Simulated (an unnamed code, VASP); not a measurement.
Two plane-wave programs on AlAs

The input POSCAR:

```
AlAs
1.0
    0.0000000000      3.0489559750      3.0489559750
    3.0489559750      0.0000000000      3.0489559750
    3.0489559750      3.0489559750      0.0000000000
As Al
1 1
Direct
    0.2500000000      0.2500000000      0.2500000000
    0.0000000000      0.0000000000      0.0000000000
```

The input INCAR.step1:

```
ALGO = Normal ; EDIFF = 1E-5
ENCUT = 440 ; GGA = PE
GGA_COMPAT = F ; ISIF = 2
ISMEAR = -1 ; LASPH = T
LCHARG = F ; LORBIT = 11
LORBMOM = T ; LREAL = F
LSORBIT = T ; LWAVE = T
MAGMOM = 0 0 0 0 0 0 ; NBANDS = 20
NELM = 200 ; PREC = Accurate
SIGMA = 0.05
```

Contents of INCAR.step2:

```
AEXX = 0.25 ; ALGO = Normal
EDIFF = 1E-6 ; ENCUT = 440
GGA_COMPAT = F ; ISIF = 2
ISMEAR = -1 ; ISTART = 1
LASPH = T ; LCHARG = F
LHFCALC = T ; LMIXTAU = T
LORBIT = 11 ; LORBMOM = T
LREAL = F ; LSORBIT = T
LWAVE = F ; MAGMOM = 0 0 0 0 0 0
METAGGA = R2SCAN ; NBANDS = 20
NELM = 200 ; PREC = Accurate
PRECFOCK = Normal ; SIGMA = 0.05
```

Contents of KPOINTS:

```
k-points
0
Gamma
  4 4 4
```

input.yaml

```yaml
crystal:
  lattice: { a: 6.09791195, b: 6.09791195, c: 6.09791195, alpha: 90.0, beta: 90.0, gamma: 90.0 }
  space_group: 216
  reduce_to_primitive: true
  atoms:
    - { symbol: As, wyckoff: "4c", position: [0.25, 0.25, 0.25] }
    - { symbol: Al, wyckoff: "4a", position: [0.0, 0.0, 0.0] }
hamiltonian:
  xc: r2scan0
  pseudopotentials: { kind: paw_fr }
magnetization:
  noncollinear: true
  spin_orbit: true
kpoints:
  mp_grid: { grid: [4, 4, 4] }
scf:
  occupations: { method: fermi_dirac, width: 0.05 }
output:
  forces: true
  stress: true
  eigenvalues: true
```

Change from the starting cell: volume scaled by 1.25.

Alike in both runs: task single point; functional r2SCAN0; k mesh 4 × 4 × 4; occupations fermi-dirac, width 0.05 eV; non-collinear spin, spin-orbit coupling.

```csv
,VASP,unnamed code
version,VASP 6.6.1,unnamed code
potentials or method,"VASP PAW PBE potentials, release 64 (As, Al)",unnamed-code PAW
plane-wave cutoff (eV),440,500
valence electrons in the cell,8,18
```

|  | VASP | unnamed code | unnamed code less VASP |
| --- | --- | --- | --- |
| pressure (GPa) | -11.6 | -11.3 | +0.29 |

VASP's potentials were made for PBE, not for r2SCAN0. VASP's potentials hold 8 valence electrons a cell and the unnamed code's 18, so a difference there can come from the potentials and not from the codes.

The k mesh is coarse, so the values compare programs but aren't converged.

Cost of the runs:

|  | VASP | unnamed code |
| --- | --- | --- |
| wall time | not given | 103 s |
| run on | 1 core | 1 thread |
| processor | Intel Xeon Platinum 8259CL (Skylake/Cascade Lake) | Arm Neoverse V2 |
| launch command | `mpirun -np 1 vasp_ncl > vasp.out` | `dft run input.yaml --threads 1 --pin off --max-ram 2560MiB --backend cpu --events-out ev --progress --plain --runs-dir out` |

Each time is that of a single run on a host shared with other jobs, which can slow it. A run may also have computed things that aren't shown. The unnamed code was a development build.
